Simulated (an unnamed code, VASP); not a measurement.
**NaHF2: VASP beside the unnamed code**

File POSCAR:

```
NaHF2
1.0
    1.6420229563      0.9480223958      4.4069271639
   -1.6420229563      0.9480223958      4.4069271639
    0.0000000000     -1.8960447916      4.4069271639
Na H F
1 1 2
Direct
    0.0000000000      0.0000000000      0.0000000000
    0.5000000000      0.5000000000      0.5000000000
    0.4100000000      0.4100000000      0.4100000000
    0.5900000000      0.5900000000      0.5900000000
```

INCAR.step1

```
PREC = Accurate ; ENCUT = 520
ISMEAR = 0 ; SIGMA = 0.05
LREAL = F ; LASPH = T
NELM = 80 ; NBANDS = 19
GGA = PE ; ALGO = Normal
EDIFF = 1E-4 ; LWAVE = T
LCHARG = F
```

INCAR.step2

```
PREC = Accurate ; ENCUT = 520
EDIFF = 1E-6 ; ISMEAR = 0
SIGMA = 0.05 ; LREAL = F
LASPH = T ; NELM = 80
ALGO = Normal ; ISIF = 2
LWAVE = F ; LCHARG = F
METAGGA = R2SCAN ; LMIXTAU = T
NBANDS = 19 ; ISTART = 1
```

KPOINTS

```
Automatic mesh
0
Gamma
  12 12 12
```

Input for the unnamed code:

```yaml
crystal:
  lattice:
    - [1.6420229563, 0.9480223958, 4.4069271639]
    - [-1.6420229563, 0.9480223958, 4.4069271639]
    - [0.0, -1.8960447916, 4.4069271639]
  atoms:
    - { symbol: Na, position: [0.0, 0.0, 0.0] }
    - { symbol: H, position: [0.5, 0.5, 0.5] }
    - { symbol: F, position: [0.41, 0.41, 0.41] }
    - { symbol: F, position: [0.59, 0.59, 0.59] }
basis:
  ecutwfc: 500
kpoints:
  mp_grid: { grid: [12, 12, 12] }
hamiltonian:
  xc: r2scan
scf:
  occupations: { method: gaussian, width: 0.05 }
output:
  forces: true
  stress: true
  eigenvalues: true
```

Change from the starting cell: strain -0.050 along x and y, -0.050 along z, atoms carried along.

Alike in both runs: task single point; functional r2SCAN; k mesh 12 × 12 × 12; occupations gaussian, width 0.05 eV; no spin polarisation.

|  | VASP | unnamed code |
| --- | --- | --- |
| version | VASP 6.6.1 | unnamed code |
| potentials or method | VASP PAW PBE potentials, release 64 (Na_pv, H, F) | scalar-relativistic, plane waves, PAW |
| plane-wave cutoff (eV) | 520 | 500 |
| valence electrons in the cell | 22 | 24 |

```csv
,VASP,unnamed code,unnamed code less VASP
gap on the k mesh at the Fermi level (eV),8.01,8.02,+0.011
least direct gap on the mesh (eV),8.15,8.15,-0.002
pressure (GPa),3.5,3.8,+0.24
"traceless stress, the component that is largest in VASP (GPa)",-8.12,-8.79,-0.663
rms of the force components (eV/Å),0.822,0.858,+0.0354
```

VASP's potentials were made for PBE, not for r2SCAN. Atom by atom the forces differ by 0.035 eV/Å (rms over components). VASP's potentials hold 22 valence electrons a cell and the unnamed code's 24, so a difference there can come from the potentials and not from the codes.

Cost of the runs:

- unnamed code: 15 s of wall time on 1 thread of an Arm Neoverse V1, started by `dft run input.yaml --threads 1 --pin off --max-ram 2560MiB --backend cpu --events-out ev --progress --plain --runs-dir out`.

Each time is that of a single run on a host shared with other jobs, which can slow it. A time includes anything else that the run computed. The unnamed code was a development build. These times show the scale of the cost.
